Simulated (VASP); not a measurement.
# PbSe (I4mm) in VASP: notebook

PbSe is run at these levels: r2SCAN; tasks: single point.

Program: VASP 6.6.1. These are calculated values, not measurements. Logs are shortened: lines on timing, memory, paths and dates and some standing lists are left out, and cuts for length are marked.

### Step 1. The cell of the first run

Symmetry: I4mm, No. 107, tetragonal system. The conventional cell has a = 4.368 Å, b = 4.368 Å, c = 6.178 Å, α = 90.00°, β = 90.00°, γ = 90.00°. Within 3.8 Å of Pb (site symmetry 4mm) lie 6 Se at 2.89 to 3.29 Å. Se (site symmetry 4mm) has 6 Pb at 2.89 to 3.29 Å within 3.8 Å.

### Step 2. Single point, r2SCAN (atom 2 (Se) moved 0.2 Å along z)

POSCAR

```
PbSe
1.0
    0.0000000000      3.0889948006      3.0889948006
    3.0889948006      0.0000000000      3.0889948006
    3.0889948006      3.0889948006      0.0000000000
Pb Se
1 1
Direct
    0.5000000000      0.5000000000      0.5000000000
    0.0323729907      0.0323729907     -0.0323729907
```

INCAR.step1

```
SYSTEM = PbSe
PREC = Accurate
ENCUT = 520
ISMEAR = 0
SIGMA = 0.05
LREAL = .FALSE.
LASPH = .TRUE.
NELM = 60
NBANDS = 17
GGA = PE
ALGO = Normal
EDIFF = 1E-4
LWAVE = .TRUE.
LCHARG = .FALSE.
```

INCAR.step2

```
SYSTEM = PbSe
PREC = Accurate
ENCUT = 520
EDIFF = 1E-6
ISMEAR = 0
SIGMA = 0.05
LREAL = .FALSE.
LASPH = .TRUE.
NELM = 60
ALGO = Normal
ISIF = 2
LWAVE = .FALSE.
LCHARG = .FALSE.
METAGGA = R2SCAN
LMIXTAU = .TRUE.
NBANDS = 17
ISTART = 1
```

KPOINTS

```
regular mesh
0
G
  10 10 10
  0 0 0
```

Potentials or basis: VASP PAW PBE potentials, release 64 (Pb_d, Se).

The run is started by

```console
$ cat potpaw_PBE.64/Pb_d/POTCAR potpaw_PBE.64/Se/POTCAR > POTCAR
$ cp INCAR.step1 INCAR
$ mpirun -np 1 vasp_std > vasp.out
$ cp INCAR.step2 INCAR
$ mpirun -np 1 vasp_std > vasp.out
```

OUTCAR:

```text
SYSTEM = PbSe
   PREC = Accurate
   ENCUT = 520
   EDIFF = 1E-6
   ISMEAR = 0
   LREAL = .FALSE.
   LASPH = .TRUE.
   NELM = 60
   ISIF = 2
   METAGGA = R2SCAN
   ISTART = 1

 ion  position               nearest neighbor table
   1  0.500  0.500  0.500-   2 2.89   2 3.10   2 3.10   2 3.10   2 3.10   2 3.29
   2  0.032  0.032  0.968-   1 2.89   1 3.10   1 3.10   1 3.10   1 3.10   1 3.29

  LATTYP: Found a face centered cubic cell.
 ALAT       =     6.1779896012

  Lattice vectors:

 A1 = (   0.0000000000,   3.0889948006,   3.0889948006)
 A2 = (   3.0889948006,   0.0000000000,   3.0889948006)
 A3 = (   3.0889948006,   3.0889948006,   0.0000000000)

Analysis of symmetry for initial positions (statically):
=====================================================================
 Subroutine PRICEL returns:
 Original cell was already a primitive cell.

 Routine SETGRP: Setting up the symmetry group for a
 face centered cubic supercell.

 Subroutine GETGRP returns: Found  8 space group operations
 (whereof  8 operations were pure point group operations)
 out of a pool of 48 trial point group operations.

The static configuration has the point symmetry C_4v.

Analysis of symmetry for dynamics (positions and initial velocities):
=====================================================================
 Subroutine PRICEL returns:
 Original cell was already a primitive cell.

 Routine SETGRP: Setting up the symmetry group for a
 face centered cubic supercell.

 Subroutine GETGRP returns: Found  8 space group operations
 (whereof  8 operations were pure point group operations)
 out of a pool of 48 trial point group operations.

The dynamic configuration has the point symmetry C_4v.

 Subroutine INISYM returns: Found  8 space group operations
 (whereof  8 operations are pure point group operations),
 and found     1 'primitive' translations

----------------------------------------------------------------------------------------

                                     Primitive cell

  volume of cell :      58.9497

  direct lattice vectors                    reciprocal lattice vectors
     0.000000000  3.088994801  3.088994801    -0.161864954  0.161864954  0.161864954
[... 81 lines left out ...]
   LNONCOLLINEAR =      F non collinear calculations
   LSORBIT =      F    spin-orbit coupling
   LASPH  =      T    aspherical Exc in radial PAW
   ENCUT  =  520.0 eV  38.22 Ry    6.18 a.u.   8.12  8.12  8.12*2*pi/ulx,y,z
   NELM   =     60;   NELMIN=  2; NELMDL=  0     # of ELM steps
   EDIFF  = 0.1E-05   stopping-criterion for ELM
   LREAL  =      F    real-space projection
   EDIFFG = 0.1E-04   stopping-criterion for IOM
   NSW    =      0    number of steps for IOM
   IBRION =     -1    ionic relax: 0-MD 1-quasi-New 2-CG
   NFREE  =      0    steps in history (QN), initial steepest desc. (CG)
   ISIF   =      2    stress and relaxation
   ISYM   =      2    0-nonsym 1-usesym 2-fastsym
   POTIM  = 0.5000    time-step for ionic-motion
   TEBEG  =    0.0;   TEEND  =   0.0 temperature during run
   PSTRESS=    0.0 pullay stress
   NELECT =      20.0000    total number of electrons
   NUPDOWN=      -1.0000    fix difference up-down
   EMIN   =  10.00;   EMAX   =-10.00  energy-range for DOS
   EFERMI =   0.00;   METHOD = LEGACY
   ISMEAR =     0;   SIGMA  =   0.05  broadening in eV -4-tet -1-fermi 0-gaus
   EFERMI_NEDOS =   21; number of points for ismear=-14 and -15
   IALGO  =     38    algorithm
   IMIX   =      4    mixing-type and parameters
     AMIX     =   0.40;   BMIX     =  1.00
     AMIX_MAG =   1.60;   BMIX_MAG =  1.00
  volume/ion in A,a.u.               =      29.47       198.91
  Fermi-wavevector in a.u.,A,eV,Ry     =   1.141802  2.157694 17.738091  1.303713
  Thomas-Fermi vector in A             =   2.278502
   LORBIT       =      0    0 simple, 1 ext, 2 COOP (PROOUT), +10 PAW based schemes
   METAGGA = R2SCAN    functional components
   LHFCALC =     F    Hartree Fock is set to
   AEXX    =    0.0000 exact exchange contribution
   IVDW    =     0    specifies the selected vdW correction
   LEPSILON=     F    determine dielectric tensor
   LRPA    =     F    only Hartree local field effects (RPA)
 non-spin polarized calculation
 Gauss-broadening in eV      SIGMA  =   0.05
  energy-cutoff  :      520.00
  volume of cell :       58.95
 maximum number of plane-waves:      1604
   NGX = 17   NGY = 17   NGZ = 17

 number of electron      19.9999993 magnetization

 Free energy of the ion-electron system (eV)
  ---------------------------------------------------
  ext. energy  EPLUGINS =         0.00000000
  ---------------------------------------------------
  free energy    TOTEN  =       -71.92950177 eV

  energy without entropy =      -71.92950177  energy(sigma->0) =      -71.92950177

 E-fermi :   4.6887     XC(G=0):  -9.9224

 val. band max:        4.4448665518   @ k =   0.5000   0.0000   0.0000
 cond. band min:       5.3583824090   @ k =   0.5000   0.0000   0.0000
 fundamental gap:      0.9135158571
 Fermi energy:         4.6887212682

 k-point     1 :       0.0000    0.0000    0.0000
  band No.  band energies     occupation
      1     -12.8271      2.00000
      2     -12.8218      2.00000
      3     -12.8199      2.00000
      4     -12.8172      2.00000
      5     -12.8172      2.00000
      6      -9.3830      2.00000
[... 457 lines left out ...]
      4     -12.8145      2.00000
      5     -12.8082      2.00000
      6      -9.1841      2.00000
[... 9 lines left out ...]
     16      12.5812      0.00000
     17      14.0745      0.00000

 [... further k-points ...]

------------------------ aborting loop because EDIFF is reached ----------------------------------------

  FORCE on cell =-STRESS in cart. coord.  units (eV):
  Direction    XX          YY          ZZ          XY          YZ          ZX
  --------------------------------------------------------------------------------------
  -------------------------------------------------------------------------------------
  Total        0.0303131      0.0303131      0.5588722      0.0000000      0.0000000      0.0000000
  in kB        0.8238725      0.8238725     15.1894319      0.0000000      0.0000000      0.0000000
  external PRESSURE =       5.6123923 kB  Pullay stress =       0.0000000 kB

 VOLUME and BASIS-vectors are now :
 -----------------------------------------------------------------------------
  energy-cutoff  :      520.00
  volume of cell :       58.95
      direct lattice vectors                 reciprocal lattice vectors
     0.000000000  3.088994801  3.088994801    -0.161864954  0.161864954  0.161864954
     3.088994801  0.000000000  3.088994801     0.161864954 -0.161864954  0.161864954
     3.088994801  3.088994801  0.000000000     0.161864954  0.161864954 -0.161864954

 POSITION                                       TOTAL-FORCE (eV/Angst)
 -----------------------------------------------------------------------------------
      3.08899      3.08899      3.08899         0.000000      0.000000      0.146502
      3.08899      3.08899      0.20000         0.000000      0.000000     -0.146502
 -----------------------------------------------------------------------------------
    total drift:                               -0.000000     -0.000000      0.000177

  FREE ENERGIE OF THE ION-ELECTRON SYSTEM (eV)
  ---------------------------------------------------
  free  energy   TOTEN  =       -71.9295017681 eV

  energy  without entropy=      -71.9295017681  energy(sigma->0) =      -71.92950177
```

OSZICAR.step1:

```text
N       E                     dE             d eps       ncg     rms          rms(c)
DAV:   1     0.150004329151E+03    0.15000E+03   -0.97543E+03  3468   0.123E+03
DAV:   2     0.256619925365E+01   -0.14744E+03   -0.14241E+03  3673   0.301E+02
DAV:   3    -0.822836093329E+01   -0.10795E+02   -0.10716E+02  4431   0.850E+01
DAV:   4    -0.847247839878E+01   -0.24412E+00   -0.24396E+00  4403   0.147E+01
DAV:   5    -0.847992720675E+01   -0.74488E-02   -0.74483E-02  4934   0.259E+00    0.276E+00
DAV:   6    -0.818257197872E+01    0.29736E+00   -0.74354E-01  5315   0.585E+00    0.156E+00
DAV:   7    -0.817850135015E+01    0.40706E-02   -0.12228E-01  4086   0.168E+00    0.848E-01
DAV:   8    -0.818193972563E+01   -0.34384E-02   -0.12894E-02  4226   0.121E+00    0.135E-01
DAV:   9    -0.818158004445E+01    0.35968E-03   -0.26249E-03  5293   0.478E-01    0.556E-02
DAV:  10    -0.818164257830E+01   -0.62534E-04   -0.23568E-04  4060   0.875E-02
   1 F= -.81816426E+01 E0= -.81816426E+01  d E =-.122841E-16
```

It took 1.8 min on 1 thread of Intel Xeon 6975P-C (Granite Rapids), shared host; peak memory 0.26 GiB.

Results:

```
Free energy            : -71.9295 eV
Pressure               : 0.6 GPa
Largest force          : 0.147 eV/Å
Band gap on the k mesh : 0.91 eV
```

Forces in eV/Å, atoms in the order of the input:
```
Pb   0.000  0.000  0.147
Se   0.000  0.000 -0.147
```

Levels at points of the mesh, in eV from the valence-band top:
```tsv
k point	band 8	band 9	band 10	band 11	band 12	band 13
(0.00, 0.00, 0.00)	-1.84	-1.74	-1.74	4.87	4.87	5.17
(0.50, 0.00, 0.00)	-1.52	-1.40	0.00	0.91	2.14	2.31
(0.50, 0.50, 0.00)	-4.59	-3.09	-3.09	4.27	6.03	6.03
(0.00, 0.50, 0.50)	-4.79	-3.08	-3.05	3.92	6.13	6.34
```

Caveat: the cell differs from its parent crystal (atom 2 (Se) moved 0.2 Å along z); the PAW data sets were made with another functional, which shifts forces and pressure a little; spin-orbit coupling is left out, which moves the levels of the heavy elements. A k mesh can miss the band edges.

### Step 3. Single point, r2SCAN (atom 2 (Se) moved 0.2 Å along z)

POSCAR

```
PbSe
1.0
    0.0000000000      3.0889947910      3.0889947910
    3.0889947910      0.0000000000      3.0889947910
    3.0889947910      3.0889947910      0.0000000000
Pb Se
1 1
Direct
    0.5000000000      0.5000000000      0.5000000000
    0.0323729908      0.0323729908     -0.0323729908
```

INCAR.step1 is that of step 2.

INCAR.step2 is that of step 2.

KPOINTS is that of step 2.

Potentials or basis: VASP PAW PBE potentials, release 64 (Pb_d, Se).

The run is started by

```console
$ cat potpaw_PBE.64/Pb_d/POTCAR potpaw_PBE.64/Se/POTCAR > POTCAR
$ cp INCAR.step1 INCAR
$ mpirun -np 1 vasp_std > vasp.out
$ cp INCAR.step2 INCAR
$ mpirun -np 1 vasp_std > vasp.out
```

OUTCAR:

```text
SYSTEM = PbSe
   PREC = Accurate
   ENCUT = 520
   EDIFF = 1E-6
   ISMEAR = 0
   LREAL = .FALSE.
   LASPH = .TRUE.
   NELM = 60
   ISIF = 2
   METAGGA = R2SCAN
   ISTART = 1

 ion  position               nearest neighbor table
   1  0.500  0.500  0.500-   2 2.89   2 3.10   2 3.10   2 3.10   2 3.10   2 3.29
   2  0.032  0.032  0.968-   1 2.89   1 3.10   1 3.10   1 3.10   1 3.10   1 3.29

  LATTYP: Found a face centered cubic cell.
 ALAT       =     6.1779895820

  Lattice vectors:

 A1 = (   0.0000000000,   3.0889947910,   3.0889947910)
 A2 = (   3.0889947910,   0.0000000000,   3.0889947910)
 A3 = (   3.0889947910,   3.0889947910,   0.0000000000)

Analysis of symmetry for initial positions (statically):
=====================================================================
 Subroutine PRICEL returns:
 Original cell was already a primitive cell.

 Routine SETGRP: Setting up the symmetry group for a
 face centered cubic supercell.

 Subroutine GETGRP returns: Found  8 space group operations
 (whereof  8 operations were pure point group operations)
 out of a pool of 48 trial point group operations.

The static configuration has the point symmetry C_4v.

Analysis of symmetry for dynamics (positions and initial velocities):
=====================================================================
 Subroutine PRICEL returns:
 Original cell was already a primitive cell.

 Routine SETGRP: Setting up the symmetry group for a
 face centered cubic supercell.

 Subroutine GETGRP returns: Found  8 space group operations
 (whereof  8 operations were pure point group operations)
 out of a pool of 48 trial point group operations.

The dynamic configuration has the point symmetry C_4v.

 Subroutine INISYM returns: Found  8 space group operations
[... 111 lines left out ...]
   EFERMI =   0.00;   METHOD = LEGACY
   ISMEAR =     0;   SIGMA  =   0.05  broadening in eV -4-tet -1-fermi 0-gaus
   EFERMI_NEDOS =   21; number of points for ismear=-14 and -15
   IALGO  =     38    algorithm
   IMIX   =      4    mixing-type and parameters
     AMIX     =   0.40;   BMIX     =  1.00
     AMIX_MAG =   1.60;   BMIX_MAG =  1.00
  volume/ion in A,a.u.               =      29.47       198.91
  Fermi-wavevector in a.u.,A,eV,Ry     =   1.141802  2.157694 17.738091  1.303713
  Thomas-Fermi vector in A             =   2.278502
   LORBIT       =      0    0 simple, 1 ext, 2 COOP (PROOUT), +10 PAW based schemes
   METAGGA = R2SCAN    functional components
   LHFCALC =     F    Hartree Fock is set to
   AEXX    =    0.0000 exact exchange contribution
   IVDW    =     0    specifies the selected vdW correction
   LEPSILON=     F    determine dielectric tensor
   LRPA    =     F    only Hartree local field effects (RPA)
 non-spin polarized calculation
 Gauss-broadening in eV      SIGMA  =   0.05
  energy-cutoff  :      520.00
  volume of cell :       58.95
 maximum number of plane-waves:      1604
   NGX = 17   NGY = 17   NGZ = 17

 number of electron      19.9999993 magnetization

 Free energy of the ion-electron system (eV)
  ---------------------------------------------------
  ext. energy  EPLUGINS =         0.00000000
  ---------------------------------------------------
  free energy    TOTEN  =       -71.92950177 eV

  energy without entropy =      -71.92950177  energy(sigma->0) =      -71.92950177

 E-fermi :   4.6887     XC(G=0):  -9.9224

 val. band max:        4.4448666688   @ k =   0.5000   0.0000   0.0000
 cond. band min:       5.3583825066   @ k =   0.5000   0.0000   0.0000
 fundamental gap:      0.9135158377
 Fermi energy:         4.6887213909

 k-point     1 :       0.0000    0.0000    0.0000
  band No.  band energies     occupation
      1     -12.8271      2.00000
      2     -12.8218      2.00000
      3     -12.8199      2.00000
      4     -12.8172      2.00000
      5     -12.8172      2.00000
      6      -9.3830      2.00000
[... 457 lines left out ...]
      4     -12.8145      2.00000
      5     -12.8082      2.00000
      6      -9.1841      2.00000
[... 9 lines left out ...]
     16      12.5812      0.00000
     17      14.0745      0.00000

 [... further k-points ...]

------------------------ aborting loop because EDIFF is reached ----------------------------------------

  FORCE on cell =-STRESS in cart. coord.  units (eV):
  Direction    XX          YY          ZZ          XY          YZ          ZX
  --------------------------------------------------------------------------------------
  -------------------------------------------------------------------------------------
  Total        0.0303133      0.0303133      0.5588724      0.0000000      0.0000000      0.0000000
  in kB        0.8238757      0.8238757     15.1894375      0.0000000      0.0000000      0.0000000
  external PRESSURE =       5.6123963 kB  Pullay stress =       0.0000000 kB

 VOLUME and BASIS-vectors are now :
 -----------------------------------------------------------------------------
  energy-cutoff  :      520.00
  volume of cell :       58.95
      direct lattice vectors                 reciprocal lattice vectors
     0.000000000  3.088994791  3.088994791    -0.161864954  0.161864954  0.161864954
     3.088994791  0.000000000  3.088994791     0.161864954 -0.161864954  0.161864954
     3.088994791  3.088994791  0.000000000     0.161864954  0.161864954 -0.161864954

 POSITION                                       TOTAL-FORCE (eV/Angst)
 -----------------------------------------------------------------------------------
      3.08899      3.08899      3.08899         0.000000      0.000000      0.146502
      3.08899      3.08899      0.20000         0.000000      0.000000     -0.146502
 -----------------------------------------------------------------------------------
    total drift:                               -0.000000     -0.000000      0.000177

  FREE ENERGIE OF THE ION-ELECTRON SYSTEM (eV)
  ---------------------------------------------------
  free  energy   TOTEN  =       -71.9295017662 eV

  energy  without entropy=      -71.9295017662  energy(sigma->0) =      -71.92950177
```

Run time: 1.8 min. Hardware: 1 thread of Intel Xeon 6975P-C (Granite Rapids), shared host; peak memory 0.26 GiB.

What came out:

- Free energy: -71.9295 eV
- Pressure: 0.6 GPa
- Largest force: 0.147 eV/Å
- Band gap on the k mesh: 0.91 eV

Forces on the atoms (eV/Å):
```
Pb   0.000  0.000  0.147
Se   0.000  0.000 -0.147
```

Stress tensor (GPa, compression positive):
```
0.08 0.00 0.00
0.00 0.08 0.00
0.00 0.00 1.52
```

Caveat: the cell differs from its parent crystal (atom 2 (Se) moved 0.2 Å along z); the PAW data sets were made with another functional, which shifts forces and pressure a little; spin-orbit coupling is left out, which moves the levels of the heavy elements.
